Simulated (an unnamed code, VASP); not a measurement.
## S in VASP and in the unnamed code

INCAR

```
SYSTEM = S
PREC     = Accurate       ! precision mode
ENCUT    = 500            ! plane-wave cutoff, eV
EDIFF    = 1E-7           ! SCF threshold, eV
ISMEAR   = 0              ! smearing method
SIGMA    = 0.1            ! smearing width, eV
LREAL    = .FALSE.        ! projectors in reciprocal space
LASPH    = .TRUE.         ! aspherical terms in the spheres
NELM     = 120            ! most SCF steps
ALGO     = Normal         ! electronic algorithm
ISIF     = 3              ! what is computed and relaxed
LWAVE    = .FALSE.        ! write WAVECAR
LCHARG   = .FALSE.        ! write CHGCAR
GGA      = PE             ! functional
IBRION   = 2              ! ionic algorithm
NSW      = 90             ! ionic steps
EDIFFG   = -0.04          ! ionic threshold
GGA_COMPAT= .FALSE.      
NELMIN   = 4
```

Contents of KPOINTS:

```
regular mesh
0
G
  6 6 6
  0 0 0
```

File POSCAR:

```
S
1.0
    0.0000000000      3.1630560329      3.1630560329
    3.1630560329      0.0000000000      3.1630560329
    3.1630560329      3.1630560329      0.0000000000
S
2
Direct
    0.5000000000      0.5000000000      0.5000000000
    0.7500000000      0.7500000000      0.7500000000
```

Input for the unnamed code:

```yaml
crystal:
  lattice:
    - [0.0, 3.1630560329, 3.1630560329]
    - [3.1630560329, 0.0, 3.1630560329]
    - [3.1630560329, 3.1630560329, 0.0]
  atoms:
    - { symbol: S, position: [0.5, 0.5, 0.5] }
    - { symbol: S, position: [0.75, 0.75, 0.75] }
basis:
  ecutwfc: 420
kpoints:
  mp_grid: { grid: [6, 6, 6] }
hamiltonian:
  xc: pbe
scf:
  occupations: { method: gaussian, width: 0.1 }
  lower_state_search: "off"
output:
  forces: true
  stress: true
  eigenvalues: true
relax:
  adjacent_minimum: "off"
  f_tol: 0.04
  max_steps: 70
  cell: { stress_tol: 0.4 }
```

Alike in both runs: task relaxation of cell and atoms; functional PBE; k mesh 6 × 6 × 6; occupations gaussian, width 0.1 eV; no spin polarisation.

```csv
,VASP,unnamed code
version,VASP 6.6.1,unnamed code
potentials or method,"VASP PAW PBE potentials, release 64 (S)","scalar-relativistic, plane waves, PAW"
plane-wave cutoff (eV),500,420
valence electrons in the cell,12,12
```

```csv
,VASP,unnamed code,unnamed code less VASP
"gap on the k mesh at the Fermi level, each at its own relaxed structure (eV)",none,none,-
relaxed volume (Å³/atom),24.11,24.22,+0.106
relaxed length of the cell vector where the two differ most in proportion (Å),4.086,4.092,+0.0060
```

A gap of «none» marks a metal or a gap that the smearing closes.

Noted on VASP's run: the volume moved by over 15 %.

Cost of the runs:

- unnamed code: 0.85 s of wall time on 4 threads (processor not recorded), started by `dft run input.yaml --threads 4 --pin off --max-ram 8192MiB --backend cpu --events-out ev --progress --plain --runs-dir out`.

Each run was timed once on a host shared with other jobs, which can slow it. The unnamed code's time covers its whole relaxation, of 5 steps. The unnamed code was a development build.
